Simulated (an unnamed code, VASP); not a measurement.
## Two plane-wave programs on PbS

```
CELL_PARAMETERS angstrom
3.63513 0.00000 0.00000
0.00000 3.63513 0.00000
0.00000 0.00000 3.63513
ATOMIC_POSITIONS crystal
Pb 0.00000 0.00000 0.00000
S 0.50000 0.50000 0.50000
```

Alike in both runs: task single point; functional r2SCAN; k mesh 6 × 6 × 6; occupations fermi-dirac, width 0.02 eV; no spin polarisation.

```csv
,VASP,unnamed code
version,VASP 6.6.1,unnamed code
potentials or method,"VASP PAW PBE potentials, release 64 (Pb_d, S)","plane waves, PAW"
plane-wave cutoff (eV),520,500
valence electrons in the cell,20,20
```

|  | VASP | unnamed code | unnamed code less VASP |
| --- | --- | --- | --- |
| pressure (GPa) | 0.0 | 0.0 | +0.01 |

VASP's potentials were made for PBE, not for r2SCAN.

Spin-orbit coupling is off throughout.

How long it took:

|  | VASP | unnamed code |
| --- | --- | --- |
| wall time | not given | 1.6 s |
| run on | 1 core | 4 threads |
| processor | Intel Xeon Platinum 8488C (Sapphire Rapids) | Arm Neoverse N1 |
| launch command | `mpirun -np 1 vasp_std > vasp.out` | `dft run input.yaml --threads 4 --pin off --max-ram 3686MiB --backend cpu --events-out ev --progress --plain --runs-dir out` |

Each run was timed once on a shared host, so it is rough. A time includes anything else that the run computed. The unnamed code was a development build. These times show the scale of the cost.
